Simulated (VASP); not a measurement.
# SmGe in VASP: single point with PBE

Aim: the single point of SmGe with PBE.

Everything below comes from runs of VASP 6.6.1. Logs are shortened: lines on timing, memory, paths and dates and some standing lists are left out, and cuts for length are marked.

**1. The cell of the first run**

The cell holds a cluster in a box, 2 atoms: a = 11.000 Å, b = 11.000 Å, c = 11.000 Å, α = 90.00°, β = 90.00°, γ = 90.00°.

**2. Single point, PBE, collinear spin, ferromagnetic start**

Contents of INCAR:

```
PREC = Accurate ; ENCUT = 520
EDIFF = 1E-6 ; ISMEAR = -1
SIGMA = 0.1 ; LREAL = False
LASPH = True ; NELM = 200
ALGO = Normal ; ISIF = 2
LWAVE = False ; LCHARG = False
ISPIN = 2 ; MAGMOM = 6 0
LORBIT = 11 ; LMAXMIX = 6
GGA = PE ; NBANDS = 26
GGA_COMPAT = False
```

Contents of KPOINTS:

```
Automatic mesh
0
Gamma
  1 1 1
```

Contents of POSCAR:

```
SmGe
1.0
   11.0000000000      0.0000000000      0.0000000000
    0.0000000000     11.0000000000      0.0000000000
    0.0000000000      0.0000000000     11.0000000000
Sm Ge
1 1
Direct
    0.4972275284      0.5020349448      0.3642683063
    0.4972275284      0.5020349448      0.6279046699
```

Potentials or basis: VASP PAW PBE potentials, release 64 (Sm, Ge_d).

Run with:

```console
cat potpaw_PBE.64/Sm/POTCAR potpaw_PBE.64/Ge_d/POTCAR > POTCAR
mpirun -np 1 vasp_gam > vasp.out
```

OUTCAR:

```text
PREC = Accurate
   ENCUT = 520
   EDIFF = 1E-6
   ISMEAR = -1
   LREAL = False
   LASPH = True
   NELM = 200
   ISIF = 2
   ISPIN = 2
   LORBIT = 11
   GGA = PE

 ion  position               nearest neighbor table
   1  0.497  0.502  0.364-   2 2.90
   2  0.497  0.502  0.628-   1 2.90

  LATTYP: Found a simple cubic cell.
 ALAT       =    11.0000000000

  Lattice vectors:

 A1 = (  11.0000000000,   0.0000000000,   0.0000000000)
 A2 = (   0.0000000000,  11.0000000000,   0.0000000000)
 A3 = (   0.0000000000,   0.0000000000,  11.0000000000)

Analysis of symmetry for initial positions (statically):
=====================================================================
 Subroutine PRICEL returns:
 Original cell was already a primitive cell.

 Routine SETGRP: Setting up the symmetry group for a
 simple cubic supercell.

 Subroutine GETGRP returns: Found  8 space group operations
 (whereof  1 operations were pure point group operations)
 out of a pool of 48 trial point group operations.

The static configuration has the point symmetry C_1 .
 The point group associated with its full space group is C_4v.

Analysis of symmetry for dynamics (positions and initial velocities):
=====================================================================
 Subroutine PRICEL returns:
 Original cell was already a primitive cell.

 Routine SETGRP: Setting up the symmetry group for a
 simple cubic supercell.

 Subroutine GETGRP returns: Found  8 space group operations
 (whereof  1 operations were pure point group operations)
 out of a pool of 48 trial point group operations.

The dynamic configuration has the point symmetry C_1 .
 The point group associated with its full space group is C_4v.

Analysis of structural, dynamic, and magnetic symmetry:
=====================================================================
 Subroutine PRICEL returns:
 Original cell was already a primitive cell.

 Routine SETGRP: Setting up the symmetry group for a
 simple cubic supercell.

 Subroutine GETGRP returns: Found  8 space group operations
 (whereof  1 operations were pure point group operations)
 out of a pool of 48 trial point group operations.

The overall configuration has the point symmetry C_1 .
 The point group associated with its full space group is C_4v.

 Subroutine INISYM returns: Found  8 space group operations
 (whereof  1 operations are pure point group operations),
 and found     1 'primitive' translations

----------------------------------------------------------------------------------------

                                     Primitive cell

  volume of cell :    1331.0000

  direct lattice vectors                    reciprocal lattice vectors
    11.000000000  0.000000000  0.000000000     0.090909091  0.000000000  0.000000000
     0.000000000 11.000000000  0.000000000     0.000000000  0.090909091  0.000000000
     0.000000000  0.000000000 11.000000000     0.000000000  0.000000000  0.090909091

  length of vectors
    11.000000000 11.000000000 11.000000000     0.090909091  0.090909091  0.090909091

  position of ions in fractional coordinates (direct lattice)
     0.497227528  0.502034945  0.364268306
     0.497227528  0.502034945  0.627904670

  ion indices of the primitive-cell ions
   primitive index   ion index
                 1           1
                 2           2

----------------------------------------------------------------------------------------

 KPOINTS: Automatic mesh

Automatic generation of k-mesh.
 Grid dimensions read from file:
 generate k-points for:    1    1    1

 Generating k-lattice:

  Cartesian coordinates                     Fractional coordinates (reciprocal lattice)
     0.090909091  0.000000000  0.000000000     1.000000000  0.000000000  0.000000000
     0.000000000  0.090909091  0.000000000     0.000000000  1.000000000  0.000000000
     0.000000000  0.000000000  0.090909091     0.000000000  0.000000000  1.000000000

  Length of vectors
     0.090909091  0.090909091  0.090909091

  Shift w.r.t. Gamma in fractional coordinates (k-lattice)
     0.000000000  0.000000000  0.000000000

 Subroutine IBZKPT returns following result:
 ===========================================

 Found      1 irreducible k-points:

 Following reciprocal coordinates:
            Coordinates               Weight
  0.000000  0.000000  0.000000      1.000000
   k-points           NKPTS =      1   k-points in BZ     NKDIM =      1   number of bands    NBANDS=     26
   number of dos      NEDOS =    301   number of ions     NIONS =      2
   total plane-waves  NPLWV = 592704
   dimension x,y,z NGX =    84 NGY =   84 NGZ =   84
   dimension x,y,z NGXF=   168 NGYF=  168 NGZF=  168
   ions per type =               1   1
   NGX,Y,Z   is equivalent  to a cutoff of  12.70, 12.70, 12.70 a.u.
   NGXF,Y,Z  is equivalent  to a cutoff of  25.39, 25.39, 25.39 a.u.
 SYSTEM =  unknown system
   PREC   = accura    normal or accurate (medium, high low for compatibility)
   ISTART =      0    job   : 0-new  1-cont  2-samecut
   ICHARG =      2    charge: 1-file 2-atom 10-const
   ISPIN  =      2    spin polarized calculation?
   LNONCOLLINEAR =      F non collinear calculations
   LSORBIT =      F    spin-orbit coupling
   LASPH  =      T    aspherical Exc in radial PAW
   ENCUT  =  520.0 eV  38.22 Ry    6.18 a.u.  20.45 20.45 20.45*2*pi/ulx,y,z
   NELM   =    200;   NELMIN=  2; NELMDL= -5     # of ELM steps
   EDIFF  = 0.1E-05   stopping-criterion for ELM
   LREAL  =      F    real-space projection
   EDIFFG = 0.1E-04   stopping-criterion for IOM
   NSW    =      0    number of steps for IOM
   IBRION =     -1    ionic relax: 0-MD 1-quasi-New 2-CG
   NFREE  =      0    steps in history (QN), initial steepest desc. (CG)
   ISIF   =      2    stress and relaxation
   ISYM   =      2    0-nonsym 1-usesym 2-fastsym
   POTIM  = 0.5000    time-step for ionic-motion
   TEBEG  =    0.0;   TEEND  =   0.0 temperature during run
   PSTRESS=    0.0 pullay stress
   NELECT =      30.0000    total number of electrons
   NUPDOWN=      -1.0000    fix difference up-down
   EMIN   =  10.00;   EMAX   =-10.00  energy-range for DOS
   EFERMI =   0.00;   METHOD = LEGACY
   ISMEAR =    -1;   SIGMA  =   0.10  broadening in eV -4-tet -1-fermi 0-gaus
   EFERMI_NEDOS =   21; number of points for ismear=-14 and -15
   IALGO  =     38    algorithm
   IMIX   =      4    mixing-type and parameters
     AMIX     =   0.40;   BMIX     =  1.00
     AMIX_MAG =   1.60;   BMIX_MAG =  1.00
  volume/ion in A,a.u.               =     665.50      4491.02
  Fermi-wavevector in a.u.,A,eV,Ry     =   0.462441  0.873886  2.909623  0.213851
  Thomas-Fermi vector in A             =   1.450046
   LORBIT       =     11    0 simple, 1 ext, 2 COOP (PROOUT), +10 PAW based schemes
   GGA     = PE    functional components
   LHFCALC =     F    Hartree Fock is set to
   AEXX    =    0.0000 exact exchange contribution
   IVDW    =     0    specifies the selected vdW correction
   LEPSILON=     F    determine dielectric tensor
   LRPA    =     F    only Hartree local field effects (RPA)
 spin polarized calculation
  energy-cutoff  :      520.00
  volume of cell :     1331.00
 maximum number of plane-waves:     17913
 NGX is ok and might be reduce to    84

 number of electron      29.9999990 magnetization       8.0860934

 Free energy of the ion-electron system (eV)
  ---------------------------------------------------
  ext. energy  EPLUGINS =         0.00000000
  ---------------------------------------------------
  free energy    TOTEN  =        -9.88083424 eV

  energy without entropy =       -9.56360130  energy(sigma->0) =       -9.72221777

 E-fermi :  -2.7632     XC(G=0):  -1.4077

 val. band max:       -2.8694676781   @ k =   0.0000   0.0000   0.0000
 cond. band min:      -2.4897173998   @ k =   0.0000   0.0000   0.0000
 fundamental gap:      0.3797502783
 Fermi energy:        -2.7632367039

 spin component 1

 k-point     1 :       0.0000    0.0000    0.0000
  band No.  band energies     occupation
      1     -43.5020      1.00000
      2     -27.1911      1.00000
      3     -27.1911      1.00000
      4     -27.1248      1.00000
      5     -27.1248      1.00000
      6     -27.1135      1.00000
[... 18 lines left out ...]
     25      -1.1402      0.00000
     26      -1.1148      0.00000
 Fermi energy:        -2.7632367039

 spin component 2

 k-point     1 :       0.0000    0.0000    0.0000
  band No.  band energies     occupation
      1     -40.7076      1.00000
      2     -27.0411      1.00000
      3     -27.0411      1.00000
      4     -27.0200      1.00000
      5     -27.0164      1.00000
      6     -27.0164      1.00000
[... 18 lines left out ...]
     25       1.0497      0.00000
     26       1.1114      0.00000

------------------------ aborting loop because EDIFF is reached ----------------------------------------

  FORCE on cell =-STRESS in cart. coord.  units (eV):
  Direction    XX          YY          ZZ          XY          YZ          ZX
  --------------------------------------------------------------------------------------
  -------------------------------------------------------------------------------------
  Total       -0.0467754     -0.0467754     -0.0310138      0.0000000      0.0000000      0.0000000
  in kB       -0.0563054     -0.0563054     -0.0373326      0.0000000      0.0000000      0.0000000
  external PRESSURE =      -0.0499811 kB  Pullay stress =       0.0000000 kB

 VOLUME and BASIS-vectors are now :
 -----------------------------------------------------------------------------
  energy-cutoff  :      520.00
  volume of cell :     1331.00
      direct lattice vectors                 reciprocal lattice vectors
    11.000000000  0.000000000  0.000000000     0.090909091  0.000000000  0.000000000
     0.000000000 11.000000000  0.000000000     0.000000000  0.090909091  0.000000000
     0.000000000  0.000000000 11.000000000     0.000000000  0.000000000  0.090909091

 POSITION                                       TOTAL-FORCE (eV/Angst)
 -----------------------------------------------------------------------------------
      5.46950      5.52238      4.00695         0.000000      0.000000      0.080893
      5.46950      5.52238      6.90695         0.000000     -0.000000     -0.080893
 -----------------------------------------------------------------------------------
    total drift:                               -0.000066      0.000277      0.000744

  FREE ENERGIE OF THE ION-ELECTRON SYSTEM (eV)
  ---------------------------------------------------
  free  energy   TOTEN  =        -9.8808342398 eV

  energy  without entropy=       -9.5636012984  energy(sigma->0) =       -9.72221777

 total charge

# of ion       s       p       d       f       tot
--------------------------------------------------
    1        2.094   5.630   0.188   5.790  13.702
    2        1.271   0.896   9.960   0.000  12.128
--------------------------------------------------
tot          3.365   6.527  10.149   5.790  25.831

 magnetization (x)

# of ion       s       p       d       f       tot
--------------------------------------------------
    1       -0.019  -0.083   0.161   5.786   5.846
    2        0.001   0.642   0.004   0.000   0.647
--------------------------------------------------
tot         -0.018   0.559   0.166   5.786   6.494
```

It took 11 min on 1 thread of Intel Xeon 8481C, shared host; peak memory 1.5 GiB.

Results:

```
Free energy                                           : -9.8808 eV
Largest force                                         : 0.081 eV/Å
Gap between the frontier levels                       : 0.38 eV
Net moment                                            : 8.09 μB per cell
Site moments                                          : Sm +5.85; Ge +0.65 μB
Valence electrons inside the program's atomic spheres : Sm 13.70; Ge 12.13
```

Forces on the atoms (eV/Å):
```
Sm   0.000  0.000  0.081
Ge   0.000  0.000 -0.081
```

Caveat: the magnetic or orbital state may not be the lowest; spin-orbit coupling is left out, which moves the levels of the heavy elements; semilocal functionals describe open f shells poorly, which spoils levels, moments and volumes. The state reached can hang on the start; a lower one may exist.
